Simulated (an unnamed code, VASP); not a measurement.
One calculation of SrTiO3, two programs

The input POSCAR:

```
SrTiO3
1.0
    3.9068462432      0.0000000000      0.0000000000
    0.0000000000      3.9068462432      0.0000000000
    0.0000000000      0.0000000000      3.9068462432
Sr Ti O
1 1 3
Direct
    0.5000000000      0.5000000000      0.5000000000
    0.0000000000      0.0000000000      0.0000000000
    0.5000000000      0.0000000000      0.0000000000
    0.0000000000      0.5000000000      0.0000000000
    0.0000000000      0.0000000000      0.5000000000
```

File INCAR.step1:

```
PREC = Accurate
ENCUT = 520
ISMEAR = 0
SIGMA = 0.02
LREAL = False
LASPH = True
NELM = 100
NBANDS = 28
GGA = PE
ALGO = Normal
EDIFF = 1E-4
LWAVE = True
LCHARG = False
```

INCAR.step2

```
PREC = Accurate
ENCUT = 520
EDIFF = 1E-6
ISMEAR = 0
SIGMA = 0.02
LREAL = False
LASPH = True
NELM = 100
ALGO = Normal
ISIF = 2
LWAVE = False
LCHARG = False
METAGGA = R2SCAN
LMIXTAU = True
NBANDS = 28
ISTART = 1
```

Contents of KPOINTS:

```
regular mesh
0
Gamma
  8 8 8
```

Input for the unnamed code:

```yaml
crystal:
  lattice:
    - [3.9068462432, 0.0, 0.0]
    - [0.0, 3.9068462432, 0.0]
    - [0.0, 0.0, 3.9068462432]
  atoms:
    - { symbol: Sr, position: [0.5, 0.5, 0.5] }
    - { symbol: Ti, position: [0.0, 0.0, 0.0] }
    - { symbol: O, position: [0.5, 0.0, 0.0] }
    - { symbol: O, position: [0.0, 0.5, 0.0] }
    - { symbol: O, position: [0.0, 0.0, 0.5] }
basis:
  ecutwfc: 500
kpoints:
  mp_grid: { grid: [8, 8, 8] }
  band_path: { path: [VBM, CBM], npoints: 2 }
hamiltonian:
  xc: r2scan
scf:
  occupations: { method: gaussian, width: 0.02 }
output:
  forces: false
  stress: false
  eigenvalues: true
checkpoint:
  read: start.run
  write: ck
  compress: false
  write_wavefunctions: false
  write_every: 100000
```

Alike in both runs: task single point; functional r2SCAN; k mesh 8 × 8 × 8; occupations gaussian, width 0.02 eV; no spin polarisation.

|  | VASP | unnamed code |
| --- | --- | --- |
| version | VASP 6.6.1 | unnamed code |
| potentials or method | VASP PAW PBE potentials, release 64 (Sr_sv, Ti_sv, O) | scalar-relativistic, plane waves, PAW |
| plane-wave cutoff (eV) | 520 | 500 |
| valence electrons in the cell | 40 | 40 |

The unnamed code gave:

- gap on the k mesh at the Fermi level (eV): 2.26
- least direct gap on the mesh (eV): 2.63

Problem. Estimate VASP's values.

Solution. gap on the k mesh at the Fermi level (eV): 2.27; least direct gap on the mesh (eV): 2.66.

VASP's potentials were made for PBE, not for r2SCAN.

Time and hardware:

- unnamed code: 2.4 s of wall time on 2 threads of an AMD EPYC 9R45 (Zen 5), started by `dft run input.yaml --threads 2 --pin off --max-ram 5120MiB --backend cpu --events-out ev --progress --plain --runs-dir out`.

Each run was timed once on a host shared with other jobs, which can slow it. A run may also have computed things that aren't shown. The unnamed code was a development build.
